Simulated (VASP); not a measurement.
# Si12O23 (a cell with a defect) in VASP: a series of runs

Runs on Si12O23 (a cell with a defect). Level: PBE. Tasks: single point.

Program: VASP 6.6.1. These are calculated values, not measurements. Logs are shortened: lines on timing, memory, paths and dates and some standing lists are left out, and cuts for length are marked.

## 1. The cell of the first run

The cell holds a defect, 35 atoms: a = 7.292 Å, b = 7.292 Å, c = 9.804 Å, α = 70.36°, β = 70.36°, γ = 71.20°.

## 2. Single point, PBE

Contents of INCAR:

```
SYSTEM = Si12O23
PREC = Accurate
ENCUT = 520
EDIFF = 1E-6
ISMEAR = 0
SIGMA = 0.05
LREAL = Auto
LASPH = .TRUE.
NELM = 120
ALGO = Normal
ISIF = 2
LWAVE = .FALSE.
LCHARG = .FALSE.
GGA = PE
NBANDS = 116
GGA_COMPAT = .FALSE.
```

Contents of KPOINTS:

```
Automatic mesh
0
G
  2 2 1
  0 0 0
```

Contents of POSCAR:

```
Si12O23
1.0
   -2.4509500000      4.2451700000      5.3988000000
    4.9019000000      0.0000000000      5.3988000000
    4.9019000000      8.4903400000      0.0000000000
Si O
12 23
Direct
    0.9308999207      0.3885506980      0.0376573357
    0.5489841608      0.1211699476      0.9333741535
    0.0015014235     -0.0161502343      0.2694846381
    0.9454410864      0.3754513341      0.5577771754
    0.5781664137      0.1046681051      0.4399658065
   -0.0031522612     -0.0626030918      0.8421773315
    0.4492366146      0.9067098920      0.2674206452
    0.0764844911      0.5633999277      0.2288389314
    0.5130811504      0.5052203240      0.5048019623
    0.3827351044      0.9488365411      0.7601229652
    0.0852284751      0.5952781190      0.7116266998
    0.4796885586      0.5256667055      0.0005349046
    0.0030515304      0.1483287764      0.1084653541
    0.9685413537      0.5173469919      0.1284090274
    0.3088837875      0.5712060472      0.1502282372
    0.4408850765      0.3384003203      0.9680588645
    0.5285835754      0.9388347398      0.0865910980
    0.2072982103      0.9338779770      0.3183730989
    0.1533935416      0.0798518092      0.7166189268
    0.9809297087      0.5468507240      0.6084338941
    0.3199090145      0.5918298904      0.6276013503
    0.4685033342      0.3287825442      0.4629790681
    0.5263727373      0.9348801337      0.5937641186
    0.5549104612      0.6834860343      0.3528135219
    0.5058062877      0.0760285644      0.3099597097
    0.8192307525      0.0809867032      0.3934718971
    0.9588612989      0.7799777024      0.2650130360
    0.0672597552      0.3819921156      0.3846576115
    0.7069483773      0.4131538677      0.5768012774
    0.4553856408      0.7194732167      0.8594748313
    0.4409911999      0.0981619452      0.8220686554
    0.7869207498      0.1170856961      0.8560484787
    0.9620193737      0.8140180790      0.7391409785
    0.0695630388      0.4247564396      0.8681260202
    0.6956694272      0.4624716412      0.0379543125
```

Potentials or basis: VASP PAW PBE potentials, release 64 (Si, O).

The run is started by

```
$ cat potpaw_PBE.64/Si/POTCAR potpaw_PBE.64/O/POTCAR > POTCAR
$ mpirun -np 1 vasp_std > vasp.out
```

OUTCAR:

```text
SYSTEM = Si12O23
   PREC = Accurate
   ENCUT = 520
   EDIFF = 1E-6
   ISMEAR = 0
   LREAL = Auto
   LASPH = .TRUE.
   NELM = 120
   ISIF = 2
   GGA = PE

 ion  position               nearest neighbor table
   1  0.931  0.389  0.038-  34 1.61  35 1.62  14 1.63  13 1.63  11 3.03   3 3.07
   2  0.549  0.121  0.933-  16 1.62  31 1.62  17 1.64  32 1.64   6 3.05   7 3.06  12 3.08  10 3.12

   3  0.002  0.984  0.269-  18 1.62  26 1.62  13 1.63  27 1.63   5 2.98   1 3.07   8 3.07   7 3.12

   4  0.945  0.375  0.558-  20 1.61  28 1.62  29 1.63   8 3.00  11 3.10
   5  0.578  0.105  0.440-  23 1.62  22 1.63  26 1.63  25 1.63  10 2.97   3 2.98   9 3.05   7 3.07

   6  0.997  0.937  0.842-  32 1.66  33 1.68  19 1.69  10 2.68  11 2.97   2 3.05
   7  0.449  0.907  0.267-  18 1.63  17 1.63  24 1.63  25 1.63   2 3.06   5 3.07   9 3.08   3 3.12

   8  0.076  0.563  0.229-  14 1.62  15 1.62  27 1.63  28 1.65   4 3.00  12 3.03   3 3.07
   9  0.513  0.505  0.505-  21 1.62  22 1.63  24 1.63  29 1.64   5 3.05   7 3.08  11 3.10
  10  0.383  0.949  0.760-  31 1.63  23 1.63  30 1.65  19 1.75   6 2.68   5 2.97   2 3.12
  11  0.085  0.595  0.712-  34 1.61  33 1.62  21 1.63  20 1.63   6 2.97   1 3.03   4 3.10   9 3.10
[... 23 lines left out ...]
  34  0.070  0.425  0.868-   1 1.61  11 1.61
  35  0.696  0.462  0.038-  12 1.62   1 1.62

  LATTYP: Found a base centered monoclinic cell.
 ALAT       =    11.8581950562
 B/A-ratio  =     0.7159892252
 C/A-ratio  =     0.8267531509
 COS(beta)  =    -0.4133765755

  Lattice vectors:

 A1 = (   2.4509500000,  -4.2451700000,  -5.3988000000)
 A2 = (  -4.9019000000,   0.0000000000,  -5.3988000000)
 A3 = (   4.9019000000,   8.4903400000,   0.0000000000)

Analysis of symmetry for initial positions (statically):
=====================================================================
 Subroutine PRICEL returns:
 Original cell was already a primitive cell.

 Routine SETGRP: Setting up the symmetry group for a
 base centered monoclinic supercell.

 Subroutine GETGRP returns: Found  1 space group operations
 (whereof  1 operations were pure point group operations)
 out of a pool of  4 trial point group operations.

The static configuration has the point symmetry C_1 .

Analysis of symmetry for dynamics (positions and initial velocities):
=====================================================================
 Subroutine PRICEL returns:
 Original cell was already a primitive cell.

 Routine SETGRP: Setting up the symmetry group for a
 base centered monoclinic supercell.

 Subroutine GETGRP returns: Found  1 space group operations
 (whereof  1 operations were pure point group operations)
 out of a pool of  4 trial point group operations.

The dynamic configuration has the point symmetry C_1 .

 Subroutine INISYM returns: Found  1 space group operations
 (whereof  1 operations are pure point group operations),
 and found     1 'primitive' translations

----------------------------------------------------------------------------------------

                                     Primitive cell

  volume of cell :     449.3831

  direct lattice vectors                    reciprocal lattice vectors
    -2.450950000  4.245170000  5.398800000    -0.102001265  0.058890457  0.092613173
     4.901900000  0.000000000  5.398800000     0.102001265 -0.058890457  0.092613173
     4.901900000  8.490340000  0.000000000     0.051000632  0.088335685 -0.046306587

  length of vectors
     7.292164677  7.292164634  9.803800127     0.149831718  0.149831718  0.112020345

  position of ions in fractional coordinates (direct lattice)
     0.930899921  0.388550698  0.037657336
     0.548984161  0.121169948  0.933374153
     0.001501424  0.983849766  0.269484638
     0.945441086  0.375451334  0.557777175
     0.578166414  0.104668105  0.439965806
     0.996847739  0.937396908  0.842177331
[... 27 lines left out ...]
     0.069563039  0.424756440  0.868126020
     0.695669427  0.462471641  0.037954312

  ion indices of the primitive-cell ions
   primitive index   ion index
                 1           1
                 2           2
                 3           3
                 4           4
                 5           5
                 6           6
[... 27 lines left out ...]
                34          34
                35          35

----------------------------------------------------------------------------------------

 KPOINTS: Automatic mesh

Automatic generation of k-mesh.
 Grid dimensions read from file:
 generate k-points for:    2    2    1

 Generating k-lattice:

  Cartesian coordinates                     Fractional coordinates (reciprocal lattice)
    -0.051000632  0.029445228  0.046306587     0.500000000  0.000000000  0.000000000
     0.051000632 -0.029445228  0.046306587     0.000000000  0.500000000  0.000000000
     0.051000632  0.088335685 -0.046306587    -0.000000000  0.000000000  1.000000000

  Length of vectors
     0.074915859  0.074915859  0.112020345

  Shift w.r.t. Gamma in fractional coordinates (k-lattice)
     0.000000000  0.000000000  0.000000000

 -----------------------------------------------------------------------------
|                                                                             |
|           W    W    AA    RRRRR   N    N  II  N    N   GGGG   !!!           |
|           W    W   A  A   R    R  NN   N  II  NN   N  G    G  !!!           |
|           W    W  A    A  R    R  N N  N  II  N N  N  G       !!!           |
|           W WW W  AAAAAA  RRRRR   N  N N  II  N  N N  G  GGG   !            |
|           WW  WW  A    A  R   R   N   NN  II  N   NN  G    G                |
|           W    W  A    A  R    R  N    N  II  N    N   GGGG   !!!           |
|                                                                             |
|     Your reciprocal lattice and k-lattice belong to different lattice       |
|     classes:                                                                |
|                                                                             |
|        The reciprocal lattice is base-centered monoclinic,                  |
|        whereas your k-lattice is face-centered orthorhombic.                |
|                                                                             |
|     Results are often still useful ...                                      |
|                                                                             |
 -----------------------------------------------------------------------------

 Subroutine IBZKPT returns following result:
 ===========================================

 Found      4 irreducible k-points:

 Following reciprocal coordinates:
            Coordinates               Weight
  0.000000  0.000000  0.000000      1.000000
  0.500000  0.000000  0.000000      1.000000
  0.000000  0.500000 -0.000000      1.000000
  0.500000  0.500000  0.000000      1.000000
   k-points           NKPTS =      4   k-points in BZ     NKDIM =      4   number of bands    NBANDS=    116
   number of dos      NEDOS =    301   number of ions     NIONS =     35
   total plane-waves  NPLWV = 233280
   dimension x,y,z NGX =    54 NGY =   54 NGZ =   80
   dimension x,y,z NGXF=   108 NGYF=  108 NGZF=  160
   ions per type =              12  23
   NGX,Y,Z   is equivalent  to a cutoff of  12.31, 12.31, 13.57 a.u.
   NGXF,Y,Z  is equivalent  to a cutoff of  24.62, 24.62, 27.13 a.u.
 SYSTEM =  Si12O23
   PREC   = accura    normal or accurate (medium, high low for compatibility)
   ISTART =      0    job   : 0-new  1-cont  2-samecut
   ICHARG =      2    charge: 1-file 2-atom 10-const
   ISPIN  =      1    spin polarized calculation?
   LNONCOLLINEAR =      F non collinear calculations
   LSORBIT =      F    spin-orbit coupling
   LASPH  =      T    aspherical Exc in radial PAW
   ENCUT  =  520.0 eV  38.22 Ry    6.18 a.u.  13.56 13.56 18.23*2*pi/ulx,y,z
   NELM   =    120;   NELMIN=  2; NELMDL= -5     # of ELM steps
   EDIFF  = 0.1E-05   stopping-criterion for ELM
   LREAL  =      T    real-space projection
   EDIFFG = 0.1E-04   stopping-criterion for IOM
   NSW    =      0    number of steps for IOM
   IBRION =     -1    ionic relax: 0-MD 1-quasi-New 2-CG
   NFREE  =      0    steps in history (QN), initial steepest desc. (CG)
   ISIF   =      2    stress and relaxation
   ISYM   =      2    0-nonsym 1-usesym 2-fastsym
   POTIM  = 0.5000    time-step for ionic-motion
   TEBEG  =    0.0;   TEEND  =   0.0 temperature during run
   PSTRESS=    0.0 pullay stress
   NELECT =     186.0000    total number of electrons
   NUPDOWN=      -1.0000    fix difference up-down
   EMIN   =  10.00;   EMAX   =-10.00  energy-range for DOS
   EFERMI =   0.00;   METHOD = LEGACY
   ISMEAR =     0;   SIGMA  =   0.05  broadening in eV -4-tet -1-fermi 0-gaus
   EFERMI_NEDOS =   21; number of points for ismear=-14 and -15
   IALGO  =     38    algorithm
   IMIX   =      4    mixing-type and parameters
     AMIX     =   0.40;   BMIX     =  1.00
     AMIX_MAG =   1.60;   BMIX_MAG =  1.00
  volume/ion in A,a.u.               =      12.84        86.65
  Fermi-wavevector in a.u.,A,eV,Ry     =   1.220039  2.305539 20.252192  1.488494
  Thomas-Fermi vector in A             =   2.355270
   LORBIT       =      0    0 simple, 1 ext, 2 COOP (PROOUT), +10 PAW based schemes
   GGA     = PE    functional components
   LHFCALC =     F    Hartree Fock is set to
   AEXX    =    0.0000 exact exchange contribution
   IVDW    =     0    specifies the selected vdW correction
   LEPSILON=     F    determine dielectric tensor
   LRPA    =     F    only Hartree local field effects (RPA)
 non-spin polarized calculation
 Gauss-broadening in eV      SIGMA  =   0.05
  energy-cutoff  :      520.00
  volume of cell :      449.38
 maximum number of plane-waves:     12089
   NGX = 27   NGY = 27   NGZ = 37

 number of electron     186.0000004 magnetization

 Free energy of the ion-electron system (eV)
  ---------------------------------------------------
  ext. energy  EPLUGINS =         0.00000000
  ---------------------------------------------------
  free energy    TOTEN  =      -270.20080250 eV

  energy without entropy =     -270.20080250  energy(sigma->0) =     -270.20080250

 E-fermi :   4.1260     XC(G=0):  -9.2268

 val. band max:        3.8275273221   @ k =   0.5000   0.5000   0.0000
 cond. band min:       4.7950311250   @ k =   0.0000   0.5000  -0.0000
 fundamental gap:      0.9675038029
 Fermi energy:         4.1259760449

 k-point     1 :       0.0000    0.0000    0.0000
  band No.  band energies     occupation
      1     -18.2128      2.00000
      2     -17.7057      2.00000
      3     -17.6747      2.00000
      4     -17.6025      2.00000
      5     -17.2976      2.00000
      6     -17.2288      2.00000
[... 421 lines left out ...]
    104      10.2417      0.00000
    105      10.3531      0.00000
 [bands above 105 left out]

------------------------ aborting loop because EDIFF is reached ----------------------------------------

  FORCE on cell =-STRESS in cart. coord.  units (eV):
  Direction    XX          YY          ZZ          XY          YZ          ZX
  --------------------------------------------------------------------------------------
  -------------------------------------------------------------------------------------
  Total        7.4732602     -0.6995555      8.6764610      5.5650355     -0.6754967     -2.1165431
  in kB       26.6442760     -2.4941123     30.9340255     19.8409178     -2.4083359     -7.5460720
  external PRESSURE =      18.3613964 kB  Pullay stress =       0.0000000 kB

 VOLUME and BASIS-vectors are now :
 -----------------------------------------------------------------------------
  energy-cutoff  :      520.00
  volume of cell :      449.38
      direct lattice vectors                 reciprocal lattice vectors
    -2.450950000  4.245170000  5.398800000    -0.102001265  0.058890457  0.092613173
     4.901900000  0.000000000  5.398800000     0.102001265 -0.058890457  0.092613173
     4.901900000  8.490340000  0.000000000     0.051000632  0.088335685 -0.046306587

 POSITION                                       TOTAL-FORCE (eV/Angst)
 -----------------------------------------------------------------------------------
     -0.19236      4.27155      7.12345         0.006123     -0.014946     -0.008414
      3.82374     10.25520      3.61803         0.018412     -0.033961     -0.025079
      6.14004      2.29439      5.31971         0.003187      0.028208     -0.018536
      2.25736      8.74928      7.13123        -0.017203      0.045716     -0.052436
      1.25268      6.18987      3.68649         0.018669     -0.024003      0.006082
      6.28007     11.38216     10.44260         0.011943      0.089274     -0.088193
[... 27 lines left out ...]
      6.16708      7.66599      2.66873         0.008498      0.008897      0.027909
      0.74799      3.27548      6.25257        -0.003761     -0.037918      0.038897
 -----------------------------------------------------------------------------------
    total drift:                               -0.003302      0.013135     -0.011674

  FREE ENERGIE OF THE ION-ELECTRON SYSTEM (eV)
  ---------------------------------------------------
  free  energy   TOTEN  =      -270.2008024985 eV

  energy  without entropy=     -270.2008024985  energy(sigma->0) =     -270.20080250
```

Run time: 8.8 min. Hardware: 1 thread of Oxide Virtual Turin-like, shared host; peak memory 0.51 GiB.

Results:

```
Free energy            : -270.2008 eV
Pressure               : 1.8 GPa
Largest force          : 0.126 eV/Å
Band gap on the k mesh : 0.97 eV
```

Forces on the atoms (eV/Å):
```
Si   0.006 -0.015 -0.008
Si   0.018 -0.034 -0.025
Si   0.003  0.028 -0.019
Si  -0.017  0.046 -0.052
Si   0.019 -0.024  0.006
Si   0.012  0.089 -0.088
Si  -0.015  0.015 -0.008
Si   0.014 -0.015  0.000
Si   0.005  0.046  0.015
Si  -0.020 -0.014  0.038
Si  -0.027 -0.033  0.027
Si   0.003  0.019 -0.013
O   -0.001 -0.003 -0.018
O   -0.021  0.045 -0.043
O   -0.012 -0.004 -0.003
O   -0.006  0.029  0.022
O    0.002 -0.006 -0.004
O   -0.011 -0.029  0.028
O   -0.016  0.006  0.051
O    0.026  0.052 -0.016
O   -0.011 -0.016 -0.033
O   -0.009  0.007 -0.006
O   -0.015 -0.007 -0.004
O    0.026 -0.006 -0.011
O   -0.013  0.001  0.004
O    0.009  0.021  0.010
O    0.000 -0.005  0.014
O   -0.017 -0.023  0.021
O   -0.001 -0.050  0.013
O    0.043 -0.009 -0.019
O   -0.013  0.010  0.003
O    0.022 -0.044  0.051
O    0.013 -0.045  0.002
O    0.008  0.009  0.028
O   -0.004 -0.038  0.039
```

Stress tensor (GPa, compression positive):
```
 2.66  1.98 -0.75
 1.98 -0.25 -0.24
-0.75 -0.24  3.09
```

Caveat: the k points lie up to 0.70 Å⁻¹ apart.

## 3. Single point, PBE

Contents of INCAR:

```
ALGO = Normal ; EDIFF = 1E-6
ENCUT = 520 ; GGA = PE
GGA_COMPAT = False ; ISIF = 2
ISMEAR = 0 ; LASPH = True
LCHARG = False ; LREAL = Auto
LWAVE = False ; NBANDS = 116
NELM = 120 ; PREC = Accurate
SIGMA = 0.05
```

Contents of KPOINTS:

```
k-points
0
Gamma
  2 2 1
```

Contents of POSCAR:

```
Si12O23
1.0
   -2.4509500000      4.2451700000      5.3988000000
    4.9019000000      0.0000000000      5.3988000000
    4.9019000000      8.4903400000      0.0000000000
Si O
12 23
Direct
    0.9321589060      0.3876104872      0.0389391917
    0.5440148440      0.1200892162      0.9399640656
    0.0015880750     -0.0173515780      0.2707692921
    0.9433042767      0.3531056663      0.5660019485
    0.5791242668      0.1054963896      0.4394809909
   -0.0239148851     -0.0036217897      0.7819379145
    0.4481858432      0.9050130158      0.2699150922
    0.0754675415      0.5604663697      0.2330757610
    0.5129386419      0.5051446358      0.5056664710
    0.4033618366      0.9413277241      0.7606141135
    0.0860288955      0.5871431056      0.7096217246
    0.4799766760      0.5226820630      0.0041903404
    0.0038219339      0.1470886389      0.1088993186
    0.9699158078      0.5189841329      0.1273050915
    0.3081346449      0.5714524856      0.1509930167
    0.4391719299      0.3383797482      0.9698422558
    0.5254365678      0.9359537412      0.0892282813
    0.2066805321      0.9334948772      0.3197754160
    0.1795404309      0.0545173227      0.7406765040
    0.9800446314      0.5435222723      0.6082889416
    0.3181870016      0.5930379002      0.6283920416
    0.4674015840      0.3276260148      0.4642677228
    0.5313599044      0.9323963007      0.5927073444
    0.5539736289      0.6826495096      0.3527821936
    0.5062521416      0.0749705375      0.3106349800
    0.8196819087      0.0807289233      0.3939195546
    0.9593900264      0.7809065210      0.2634403618
    0.0660108306      0.3826618374      0.3853528601
    0.7007941990      0.4197659255      0.5767167735
    0.4534058939      0.7161208528      0.8628316300
    0.4498115452      0.0965585740      0.8222334468
    0.7818437270      0.1110711800      0.8775262787
    0.9622619754      0.8051555989      0.7465192595
    0.0707421157      0.4231759772      0.8694626708
    0.6968274455      0.4614794004      0.0383427558
```

Potentials or basis: VASP PAW PBE potentials, release 64 (Si, O).

The run is started by

```
$ cat potpaw_PBE.64/Si/POTCAR potpaw_PBE.64/O/POTCAR > POTCAR
$ mpirun -np 1 vasp_std > vasp.out
```

It took 9.4 min on 1 thread of Oxide Virtual Turin-like, shared host; peak memory 0.51 GiB.

Results (log left out):

```
Free energy            : -271.4704 eV
Pressure               : 4.8 GPa
Largest force          : 5.862 eV/Å
Band gap on the k mesh : 2.54 eV
```

Forces on the atoms (eV/Å):
```
Si   0.011  0.054  0.031
Si   0.378  0.209 -0.235
Si   0.011  0.019 -0.027
Si  -0.561  0.466 -1.179
Si   0.033 -0.103  0.123
Si   0.455 -5.523  1.911
Si   0.049  0.065 -0.100
Si   0.107  0.188 -0.179
Si   0.056 -0.020  0.038
Si  -0.749  0.735  0.686
Si  -0.397 -0.210 -0.293
Si   0.036  0.202 -0.082
O   -0.028  0.006  0.007
O    0.010 -0.097  0.191
O    0.065 -0.047  0.023
O    0.132  0.005 -0.030
O    0.094  0.002 -0.264
O    0.056  0.007  0.007
O   -0.662  2.798  0.097
O   -0.130 -0.120 -0.188
O    0.160 -0.096 -0.015
O    0.037 -0.021 -0.080
O   -0.251  0.021  0.153
O    0.029 -0.138 -0.048
O   -0.020 -0.032 -0.008
O    0.025 -0.028  0.042
O   -0.013 -0.195  0.112
O    0.114 -0.074 -0.005
O    0.430 -0.306  0.064
O    0.091  0.114 -0.234
O   -0.254  0.260  0.374
O    0.849  1.357 -0.556
O   -0.121  0.506 -0.404
O   -0.024  0.017  0.035
O   -0.017 -0.021  0.032
```

Stress tensor (GPa, compression positive):
```
 5.39  0.25 -2.93
 0.25  3.92  1.18
-2.93  1.18  4.99
```

Levels at points of the mesh, in eV from the valence-band top:
| k point | band 89 | band 90 | band 91 | band 92 | band 93 | band 94 | band 95 | band 96 | band 97 | band 98 |
| --- | --- | --- | --- | --- | --- | --- | --- | --- | --- | --- |
| (0.00, 0.00, 0.00) | -2.97 | -2.94 | -2.77 | -2.61 | -0.15 | 2.54 | 3.89 | 4.61 | 5.32 | 5.45 |
| (0.50, 0.00, 0.00) | -2.94 | -2.90 | -2.78 | -2.39 | -0.05 | 2.79 | 4.11 | 4.71 | 4.81 | 5.35 |
| (0.00, 0.50, 0.00) | -2.94 | -2.85 | -2.71 | -2.56 | -0.01 | 2.69 | 4.21 | 4.52 | 4.95 | 5.47 |
| (0.50, 0.50, 0.00) | -2.94 | -2.85 | -2.78 | -2.38 | 0.00 | 2.79 | 4.23 | 4.88 | 5.01 | 5.31 |

Caveat: the k points lie up to 0.70 Å⁻¹ apart.

[end of part 1 of 2]
